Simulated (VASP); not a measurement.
# Sc2GeSe (P4/mmm) in VASP: notebook

Sc2GeSe is run at these levels: PBE; tasks: single point, relaxation of cell and atoms.

All numbers are computed with VASP 6.6.1; they aren't measurements. Logs are shortened: lines on timing, memory, paths and dates and some standing lists are left out, and cuts for length are marked.

## Step 1: The cell of the first run

Symmetry: P4/mmm, No. 123, tetragonal system. Conventional cell: a = 3.892 Å, b = 3.892 Å, c = 5.481 Å, α = 90.00°, β = 90.00°, γ = 90.00°. Sc (site symmetry 4/mmm) has 2 Ge at 2.74 Å and 4 Se at 2.75 Å within 3.6 Å. Sc (site symmetry 4/mmm) has 2 Se at 2.74 Å and 4 Ge at 2.75 Å within 3.6 Å. Within 3.6 Å of Ge (site symmetry 4/mmm) lie 6 Sc at 2.74 to 2.75 Å. Se (site symmetry 4/mmm) has 6 Sc at 2.74 to 2.75 Å within 3.6 Å.

## Step 2: Single point, PBE

Contents of INCAR:

```
ALGO = Normal ; EDIFF = 1E-6
ENCUT = 520 ; GGA = PE
ISIF = 2 ; ISMEAR = 0
LASPH = True ; LCHARG = True
LELF = True ; LREAL = False
LVHAR = True ; LWAVE = False
NBANDS = 29 ; NELM = 60
PREC = Accurate ; SIGMA = 0.1
```

Contents of KPOINTS:

```
k-points
0
Gamma
  4 4 4
```

Contents of POSCAR:

```
Sc2GeSe
1.0
    3.8920991558      0.0000000000      0.0000000000
    0.0000000000      3.8920991558      0.0000000000
    0.0000000000      0.0000000000      5.4806133046
Sc Ge Se
2 1 1
Direct
    0.5000000000      0.5000000000      0.0000000000
    0.0000000000      0.0000000000      0.5000000000
    0.5000000000      0.5000000000      0.5000000000
    0.0000000000      0.0000000000      0.0000000000
```

Potentials or basis: VASP PAW PBE potentials, release 64 (Sc_sv, Ge_d, Se).

Started as:

```sh
$ cat potpaw_PBE.64/Sc_sv/POTCAR potpaw_PBE.64/Ge_d/POTCAR potpaw_PBE.64/Se/POTCAR > POTCAR
$ mpirun -np 1 vasp_std > vasp.out
```

OUTCAR:

```text
EDIFF = 1E-6
   ENCUT = 520
   GGA = PE
   ISIF = 2
   ISMEAR = 0
   LASPH = True
   LREAL = False
   NELM = 60
   PREC = Accurate

 ion  position               nearest neighbor table
   1  0.500  0.500  0.000-   3 2.74   3 2.74   4 2.75   4 2.75   4 2.75   4 2.75
   2  0.000  0.000  0.500-   4 2.74   4 2.74   3 2.75   3 2.75   3 2.75   3 2.75
   3  0.500  0.500  0.500-   1 2.74   1 2.74   2 2.75   2 2.75   2 2.75   2 2.75
   4  0.000  0.000  0.000-   2 2.74   2 2.74   1 2.75   1 2.75   1 2.75   1 2.75

  LATTYP: Found a simple tetragonal cell.
 ALAT       =     3.8920991558
 C/A-ratio  =     1.4081381499

  Lattice vectors:

 A1 = (   3.8920991558,   0.0000000000,   0.0000000000)
 A2 = (   0.0000000000,   3.8920991558,   0.0000000000)
 A3 = (   0.0000000000,   0.0000000000,   5.4806133046)

Analysis of symmetry for initial positions (statically):
=====================================================================
 Subroutine PRICEL returns:
 Original cell was already a primitive cell.

 Routine SETGRP: Setting up the symmetry group for a
 simple tetragonal supercell.

 Subroutine GETGRP returns: Found 16 space group operations
 (whereof 16 operations were pure point group operations)
 out of a pool of 16 trial point group operations.

The static configuration has the point symmetry D_4h.

Analysis of symmetry for dynamics (positions and initial velocities):
=====================================================================
 Subroutine PRICEL returns:
 Original cell was already a primitive cell.

 Routine SETGRP: Setting up the symmetry group for a
 simple tetragonal supercell.

 Subroutine GETGRP returns: Found 16 space group operations
 (whereof 16 operations were pure point group operations)
 out of a pool of 16 trial point group operations.

The dynamic configuration has the point symmetry D_4h.

 Subroutine INISYM returns: Found 16 space group operations
 (whereof 16 operations are pure point group operations),
 and found     1 'primitive' translations

----------------------------------------------------------------------------------------

                                     Primitive cell

  volume of cell :      83.0227

  direct lattice vectors                    reciprocal lattice vectors
     3.892099156  0.000000000  0.000000000     0.256930762  0.000000000  0.000000000
     0.000000000  3.892099156  0.000000000     0.000000000  0.256930762  0.000000000
     0.000000000  0.000000000  5.480613305     0.000000000  0.000000000  0.182461331

  length of vectors
     3.892099156  3.892099156  5.480613305     0.256930762  0.256930762  0.182461331

  position of ions in fractional coordinates (direct lattice)
     0.500000000  0.500000000  0.000000000
     0.000000000  0.000000000  0.500000000
     0.500000000  0.500000000  0.500000000
     0.000000000  0.000000000  0.000000000

  ion indices of the primitive-cell ions
   primitive index   ion index
                 1           1
                 2           2
                 3           3
                 4           4

----------------------------------------------------------------------------------------

 KPOINTS: k-points

Automatic generation of k-mesh.
 Grid dimensions read from file:
 generate k-points for:    4    4    4

 Generating k-lattice:

  Cartesian coordinates                     Fractional coordinates (reciprocal lattice)
     0.064232690  0.000000000  0.000000000     0.250000000  0.000000000  0.000000000
     0.000000000  0.064232690  0.000000000     0.000000000  0.250000000  0.000000000
     0.000000000  0.000000000  0.045615333     0.000000000  0.000000000  0.250000000

  Length of vectors
     0.064232690  0.064232690  0.045615333

  Shift w.r.t. Gamma in fractional coordinates (k-lattice)
     0.000000000  0.000000000  0.000000000

 Subroutine IBZKPT returns following result:
 ===========================================

 Found     18 irreducible k-points:

 Following reciprocal coordinates:
            Coordinates               Weight
  0.000000  0.000000  0.000000      1.000000
  0.250000  0.000000  0.000000      4.000000
  0.500000  0.000000  0.000000      2.000000
  0.250000  0.250000  0.000000      4.000000
  0.500000  0.250000  0.000000      4.000000
  0.500000  0.500000  0.000000      1.000000
[... 10 lines left out ...]
  0.500000  0.250000  0.500000      4.000000
  0.500000  0.500000  0.500000      1.000000
   k-points           NKPTS =     18   k-points in BZ     NKDIM =     18   number of bands    NBANDS=     29
   number of dos      NEDOS =    301   number of ions     NIONS =      4
   total plane-waves  NPLWV =  37800
   dimension x,y,z NGX =    30 NGY =   30 NGZ =   42
   dimension x,y,z NGXF=    60 NGYF=   60 NGZF=   84
   ions per type =               2   1   1
   NGX,Y,Z   is equivalent  to a cutoff of  12.81, 12.81, 12.74 a.u.
   NGXF,Y,Z  is equivalent  to a cutoff of  25.63, 25.63, 25.48 a.u.
 SYSTEM =  unknown system
   PREC   = accura    normal or accurate (medium, high low for compatibility)
   ISTART =      0    job   : 0-new  1-cont  2-samecut
   ICHARG =      2    charge: 1-file 2-atom 10-const
   ISPIN  =      1    spin polarized calculation?
   LNONCOLLINEAR =      F non collinear calculations
   LSORBIT =      F    spin-orbit coupling
   LASPH  =      T    aspherical Exc in radial PAW
   ENCUT  =  520.0 eV  38.22 Ry    6.18 a.u.   7.24  7.24 10.19*2*pi/ulx,y,z
   NELM   =     60;   NELMIN=  2; NELMDL= -5     # of ELM steps
   EDIFF  = 0.1E-05   stopping-criterion for ELM
   LREAL  =      F    real-space projection
   EDIFFG = 0.1E-04   stopping-criterion for IOM
   NSW    =      0    number of steps for IOM
   IBRION =     -1    ionic relax: 0-MD 1-quasi-New 2-CG
   NFREE  =      0    steps in history (QN), initial steepest desc. (CG)
   ISIF   =      2    stress and relaxation
   ISYM   =      2    0-nonsym 1-usesym 2-fastsym
   POTIM  = 0.5000    time-step for ionic-motion
   TEBEG  =    0.0;   TEEND  =   0.0 temperature during run
   PSTRESS=    0.0 pullay stress
   NELECT =      42.0000    total number of electrons
   NUPDOWN=      -1.0000    fix difference up-down
   EMIN   =  10.00;   EMAX   =-10.00  energy-range for DOS
   EFERMI =   0.00;   METHOD = LEGACY
   ISMEAR =     0;   SIGMA  =   0.10  broadening in eV -4-tet -1-fermi 0-gaus
   EFERMI_NEDOS =   21; number of points for ismear=-14 and -15
   IALGO  =     38    algorithm
   IMIX   =      4    mixing-type and parameters
     AMIX     =   0.40;   BMIX     =  1.00
     AMIX_MAG =   1.60;   BMIX_MAG =  1.00
  volume/ion in A,a.u.               =      20.76       140.07
  Fermi-wavevector in a.u.,A,eV,Ry     =   1.304445  2.465043 23.151340  1.701575
  Thomas-Fermi vector in A             =   2.435380
   LORBIT       =      0    0 simple, 1 ext, 2 COOP (PROOUT), +10 PAW based schemes
   GGA     = PE    functional components
   LHFCALC =     F    Hartree Fock is set to
   AEXX    =    0.0000 exact exchange contribution
   IVDW    =     0    specifies the selected vdW correction
   LEPSILON=     F    determine dielectric tensor
   LRPA    =     F    only Hartree local field effects (RPA)
 non-spin polarized calculation
 Gauss-broadening in eV      SIGMA  =   0.10
  energy-cutoff  :      520.00
  volume of cell :       83.02
 maximum number of plane-waves:      2250
 NGX is ok and might be reduce to    30

 number of electron      42.0000012 magnetization

 Free energy of the ion-electron system (eV)
  ---------------------------------------------------
  ext. energy  EPLUGINS =         0.00000000
  ---------------------------------------------------
  free energy    TOTEN  =       -25.51282100 eV

  energy without entropy =      -25.51146257  energy(sigma->0) =      -25.51214179

 E-fermi :   5.3031     XC(G=0): -10.4683

 val. band max:        5.1681905777   @ k =   0.2500   0.0000   0.0000
 cond. band min:       5.4069416270   @ k =   0.0000   0.0000   0.5000
 fundamental gap:      0.2387510493
 Fermi energy:         5.3031436838

 k-point     1 :       0.0000    0.0000    0.0000
  band No.  band energies     occupation
      1     -44.8925      2.00000
      2     -44.1732      2.00000
      3     -23.6001      2.00000
      4     -23.6001      2.00000
      5     -23.3705      2.00000
      6     -22.9713      2.00000
[... 21 lines left out ...]
     28       7.3959      0.00000
     29       7.9484      0.00000

 k-point     2 :       0.2500    0.0000    0.0000
  band No.  band energies     occupation
      1     -44.8914      2.00000
      2     -44.1721      2.00000
      3     -23.6251      2.00000
      4     -23.5962      2.00000
      5     -23.3669      2.00000
      6     -22.9716      2.00000
[... 21 lines left out ...]
     28       7.7470      0.00000
     29       8.2964      0.00000

 k-point     3 :       0.5000    0.0000    0.0000
  band No.  band energies     occupation
      1     -44.8902      2.00000
      2     -44.1710      2.00000
      3     -23.6499      2.00000
      4     -23.5923      2.00000
      5     -23.3633      2.00000
      6     -22.9719      2.00000
[... 21 lines left out ...]
     28       8.1795      0.00000
     29       8.7881      0.00000

 k-point     4 :       0.2500    0.2500    0.0000
  band No.  band energies     occupation
      1     -44.8902      2.00000
      2     -44.1710      2.00000
      3     -23.6213      2.00000
      4     -23.6186      2.00000
      5     -23.3643      2.00000
      6     -22.9707      2.00000
[... 405 lines left out ...]
     28       8.3385      0.00000
     29       8.7664      0.00000

 k-point    17 :       0.5000    0.2500    0.5000
  band No.  band energies     occupation
      1     -44.8890      2.00000
      2     -44.1700      2.00000
      3     -23.6448      2.00000
      4     -23.6147      2.00000
      5     -23.3699      2.00000
      6     -22.9720      2.00000
[... 21 lines left out ...]
     28       8.2120      0.00000
     29       8.7192      0.00000

 k-point    18 :       0.5000    0.5000    0.5000
  band No.  band energies     occupation
      1     -44.8878      2.00000
      2     -44.1690      2.00000
      3     -23.6369      2.00000
      4     -23.6369      2.00000
      5     -23.3674      2.00000
      6     -22.9715      2.00000
[... 21 lines left out ...]
     28       7.4622      0.00000
     29       8.1744      0.00000

------------------------ aborting loop because EDIFF is reached ----------------------------------------

  FORCE on cell =-STRESS in cart. coord.  units (eV):
  Direction    XX          YY          ZZ          XY          YZ          ZX
  --------------------------------------------------------------------------------------
  -------------------------------------------------------------------------------------
  Total        0.0231049      0.0231049      0.1665253      0.0000000     -0.0000000      0.0000000
  in kB        0.4458791      0.4458791      3.2136151      0.0000000     -0.0000000      0.0000000
  external PRESSURE =       1.3684577 kB  Pullay stress =       0.0000000 kB

 VOLUME and BASIS-vectors are now :
 -----------------------------------------------------------------------------
  energy-cutoff  :      520.00
  volume of cell :       83.02
      direct lattice vectors                 reciprocal lattice vectors
     3.892099156  0.000000000  0.000000000     0.256930762  0.000000000  0.000000000
     0.000000000  3.892099156  0.000000000     0.000000000  0.256930762  0.000000000
     0.000000000  0.000000000  5.480613305     0.000000000  0.000000000  0.182461331

 POSITION                                       TOTAL-FORCE (eV/Angst)
 -----------------------------------------------------------------------------------
      1.94605      1.94605      0.00000         0.000000      0.000000      0.000000
      0.00000      0.00000      2.74031         0.000000      0.000000      0.000000
      1.94605      1.94605      2.74031         0.000000      0.000000      0.000000
      0.00000      0.00000      0.00000         0.000000      0.000000      0.000000
 -----------------------------------------------------------------------------------
    total drift:                                0.000000      0.000000      0.000000

  FREE ENERGIE OF THE ION-ELECTRON SYSTEM (eV)
  ---------------------------------------------------
  free  energy   TOTEN  =       -25.5128210030 eV

  energy  without entropy=      -25.5114625674  energy(sigma->0) =      -25.51214179
```

It took 29 s on 1 thread of Intel Xeon 6975P-C (Granite Rapids), shared host; peak memory 0.2 GiB.

What came out:

* Free energy: -25.5128 eV
* Pressure: 0.1 GPa
* Band gap on the k mesh: zero (bands 21 and 22 overlap by 1.47 eV)

Stress tensor (GPa, compression positive):
```
0.04 0.00 0.00
0.00 0.04 0.00
0.00 0.00 0.32
```

Caveat: the k points lie up to 0.40 Å⁻¹ apart, too coarse for converged energies and pressures of a metal.

## Step 3: Single point, PBE

Contents of INCAR:

```
SYSTEM = Sc2GeSe
ALGO     = Normal         ! electronic algorithm
EDIFF    = 1E-6           ! SCF threshold, eV
ENCUT    = 520            ! plane-wave cutoff, eV
GGA      = PE             ! functional
ISIF     = 2              ! what is computed and relaxed
ISMEAR   = 0              ! smearing method
LASPH    = .TRUE.         ! aspherical terms in the spheres
LCHARG   = .FALSE.        ! write CHGCAR
LREAL    = .FALSE.        ! projectors in reciprocal space
LWAVE    = .FALSE.        ! write WAVECAR
NBANDS   = 29             ! bands
NELM     = 100            ! most SCF steps
PREC     = Accurate       ! precision mode
SIGMA    = 0.1            ! smearing width, eV
```

Contents of KPOINTS:

```
k-points
0
G
  4 4 4
  0 0 0
```

POSCAR is that of step 2.

Potentials or basis: VASP PAW PBE potentials, release 64 (Sc_sv, Ge_d, Se).

Started as:

```sh
$ cat potpaw_PBE.64/Sc_sv/POTCAR potpaw_PBE.64/Ge_d/POTCAR potpaw_PBE.64/Se/POTCAR > POTCAR
$ mpirun -np 1 vasp_std > vasp.out
```

Wall time 30 s (1 thread of Intel Xeon 6975P-C (Granite Rapids), shared host); peak memory 0.2 GiB.

Results (log left out):

```yaml
Free_energy: -25.5128 eV
Pressure: 0.1 GPa
Band_gap_on_the_k_mesh: zero (bands 21 and 22 overlap by 1.47 eV)
```

Stress tensor (GPa, compression positive):
```
0.04 0.00 0.00
0.00 0.04 0.00
0.00 0.00 0.32
```

Levels at points of the mesh, in eV from the Fermi level:
```tsv
k point	band 19	band 20	band 21	band 22	band 23	band 24
(0.00, 0.00, 0.00)	-0.96	0.67	0.67	0.69	0.82	0.87
(0.50, 0.00, 0.00)	-3.08	-1.78	-0.75	1.49	1.79	1.87
(0.50, 0.50, 0.00)	-0.83	-0.83	-0.80	-0.80	0.30	1.65
(0.00, 0.00, 0.50)	-2.43	-0.64	0.10	0.10	0.35	0.89
(0.50, 0.00, 0.50)	-2.27	-1.79	-1.01	1.79	2.07	2.12
(0.50, 0.50, 0.50)	-2.35	-2.35	-1.67	1.85	1.85	2.03
```

Caveat: the k points lie up to 0.40 Å⁻¹ apart, too coarse for converged energies and pressures of a metal.

(Part 1 of 2 ends here.)

The gap in the log of VASP goes by the Fermi energy; the results here count the filled bands.